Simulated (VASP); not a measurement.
**WC: single point with PBE**

Crystal: WC.

```
W C
1.0
    -2.84825   -4.93331    0.00000
     4.73217   -2.73212    0.00000
     0.00000    0.00000    5.70278
W C
8 8
Direct
  0.73815 0.47501 0.00843
  0.77362 0.50097 0.54205
  0.52813 0.98382 0.01939
  0.50055 0.97103 0.51905
  0.23287 0.44262 0.05231
  0.26480 0.52386 0.52036
  0.04184 0.97130 0.01064
  0.97556 0.97924 0.51331
  0.49770 0.62271 0.28134
  0.49030 0.65908 0.80219
  0.24484 0.14961 0.25868
  0.29715 0.13348 0.72768
  0.97039 0.68298 0.26354
  0.00892 0.66665 0.74830
  0.74211 0.09142 0.24036
  0.75062 0.13878 0.75970
```

- Program: VASP 6.6.1
- Task: single point
- Functional: PBE
- Potentials or basis: VASP PAW PBE potentials, release 64 (W_sv, C)
- Cutoff: 520 eV
- k mesh: 2 × 2 × 2
- Occupations: fermi-dirac, width 0.36 eV
- Spin: no spin polarisation

```
Pressure               : 3.9 GPa
Largest force          : 6.721 eV/Å
Band gap on the k mesh : zero (bands 72 and 73 overlap by 0.74 eV)
```

Forces in eV/Å, atoms in the order of the input:
```
W   -0.643 -0.901  2.672
W    0.055  3.660 -3.172
W    0.614  5.241 -2.652
W   -1.650 -0.654 -2.434
W    2.751 -3.311 -4.033
W   -2.608  3.536  2.359
W    1.981  3.690 -0.680
W   -1.291 -4.164 -0.486
C    0.219 -2.059 -1.491
C   -0.907 -0.287 -2.006
C   -1.875 -0.306  1.597
C    4.770  2.553  3.987
C   -2.979 -0.355 -0.150
C    0.128 -0.348  2.522
C    1.061 -4.899  3.377
C    0.373 -1.396  0.591
```

Stress tensor (GPa, compression positive):
```
-11.20  14.71   2.94
 14.71  12.84  -4.53
  2.94  -4.53  10.05
```

Levels at points of the mesh, in eV from the Fermi level:
| k point | band 70 | band 71 | band 72 | band 73 | band 74 | band 75 |
| --- | --- | --- | --- | --- | --- | --- |
| (0.00, 0.00, 0.00) | -0.62 | -0.40 | -0.03 | 0.37 | 0.66 | 0.84 |
| (0.50, 0.00, 0.00) | -1.01 | -0.58 | -0.28 | -0.08 | 0.54 | 0.64 |
| (0.00, 0.50, 0.00) | -1.08 | 0.03 | 0.25 | 1.03 | 1.24 | 1.50 |
| (0.50, 0.50, 0.00) | -1.33 | -1.07 | -0.98 | 0.76 | 1.00 | 1.31 |
| (0.00, 0.00, 0.50) | -0.63 | -0.36 | 0.03 | 0.42 | 0.49 | 0.59 |
| (0.50, 0.00, 0.50) | -0.98 | -0.64 | -0.57 | -0.48 | -0.20 | 0.24 |
| (0.00, 0.50, 0.50) | -0.75 | -0.56 | -0.27 | 0.57 | 0.68 | 1.01 |
| (0.50, 0.50, 0.50) | -1.19 | -0.95 | -0.77 | 0.36 | 0.70 | 1.07 |

It took 3.5 min on 1 thread of Intel(R) Xeon(R) Platinum 8259CL CPU @ 2.50GHz (Skylake/Cascade Lake) (shared host), peak memory 0.3 GiB.

Caveat: the k points lie up to 0.57 Å⁻¹ apart, too coarse for converged energies and pressures of a metal; the atoms stand as in a frame of molecular dynamics; so wide a smearing shifts energies and pressures; spin-orbit coupling is left out, which moves the levels of the heavy elements; forces of over 1 eV/Å act on the atoms, so gaps and moduli don't describe the material at rest.
